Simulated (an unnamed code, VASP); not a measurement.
# Two plane-wave programs on PPb2

INCAR

```
SYSTEM = PPb2
PREC     = Accurate       ! precision mode
ENCUT    = 600            ! plane-wave cutoff, eV
EDIFF    = 1E-6           ! SCF threshold, eV
ISMEAR   = 0              ! smearing method
SIGMA    = 0.1            ! smearing width, eV
LREAL    = .FALSE.        ! projectors in reciprocal space
LASPH    = .TRUE.         ! aspherical terms in the spheres
NELM     = 100            ! most SCF steps
ALGO     = Normal         ! electronic algorithm
ISIF     = 3              ! what is computed and relaxed
LWAVE    = .FALSE.        ! write WAVECAR
LCHARG   = .FALSE.        ! write CHGCAR
GGA      = PE             ! functional
IBRION   = 2              ! ionic algorithm
NSW      = 90             ! ionic steps
EDIFFG   = -0.04          ! ionic threshold
```

The input KPOINTS:

```
Automatic mesh
0
G
  4 4 4
  0 0 0
```

File POSCAR:

```
PPb2
1.0
    4.5429949100      0.0000000000      0.0000000000
    0.0000000000      4.5429949100      0.0000000000
    0.0000000000      0.0000000000      6.9317088300
P Pb
2 4
Direct
    0.0000000000      0.5000000000      0.6999999900
    0.5000000000      0.0000000000      0.3000000100
    0.0000000000      0.0000000000      0.0000000000
    0.5000000000      0.5000000000      0.0000000000
    0.0000000000      0.5000000000      0.2700000100
    0.5000000000      0.0000000000      0.7299999900
```

Input for the unnamed code:

```yaml
crystal:
  lattice:
    - [4.54299491, 0.0, 0.0]
    - [0.0, 4.54299491, 0.0]
    - [0.0, 0.0, 6.93170883]
  atoms:
    - { symbol: P, position: [0.0, 0.5, 0.69999999] }
    - { symbol: P, position: [0.5, 0.0, 0.30000001] }
    - { symbol: Pb, position: [0.0, 0.0, 0.0] }
    - { symbol: Pb, position: [0.5, 0.5, 0.0] }
    - { symbol: Pb, position: [0.0, 0.5, 0.27000001] }
    - { symbol: Pb, position: [0.5, 0.0, 0.72999999] }
basis:
  ecutwfc: 420
kpoints:
  mp_grid: { grid: [4, 4, 4] }
hamiltonian:
  xc: pbe
scf:
  occupations: { method: gaussian, width: 0.1 }
  lower_state_search: "off"
output:
  forces: true
  stress: true
  eigenvalues: true
relax:
  adjacent_minimum: "off"
  f_tol: 0.04
  max_steps: 70
  cell: { stress_tol: 0.4 }
```

Change from the starting cell: species swapped into the Cu2Sb type (P4/nmm, No. 129).

Alike in both runs: task relaxation of cell and atoms; functional PBE; k mesh 4 × 4 × 4; occupations gaussian, width 0.1 eV; no spin polarisation.

```csv
,VASP,unnamed code
version,VASP 6.6.1,unnamed code
potentials or method,"VASP PAW PBE potentials, release 64 (P, Pb_d), cutoff 600 eV","scalar-relativistic, plane waves, PAW"
valence electrons in the cell,66,66
```

```tsv
	VASP	unnamed code	unnamed code less VASP
gap on the k mesh at the Fermi level, each at its own relaxed structure (eV)	none	none	-
relaxed volume (Å³/atom)	27.63	27.56	-0.068
relaxed length of the cell vector where the two differ most in proportion (Å)	4.524	4.514	-0.0098
```

A gap of «none» marks a metal or a gap that the smearing closes.

Spin-orbit coupling is off throughout. Noted on VASP's run: the volume moved by over 15 %.

Time and hardware:

- unnamed code: 23 s of wall time on 1 thread of an AMD EPYC 9R45 (Zen 5), started by `dft run input.yaml --threads 1 --pin off --max-ram 2560MiB --backend cpu --events-out ev --progress --plain --runs-dir out`.

Each run was timed once on a host shared with other jobs, which can slow it. The unnamed code's time covers its whole relaxation, of 10 steps. The unnamed code was a development build.
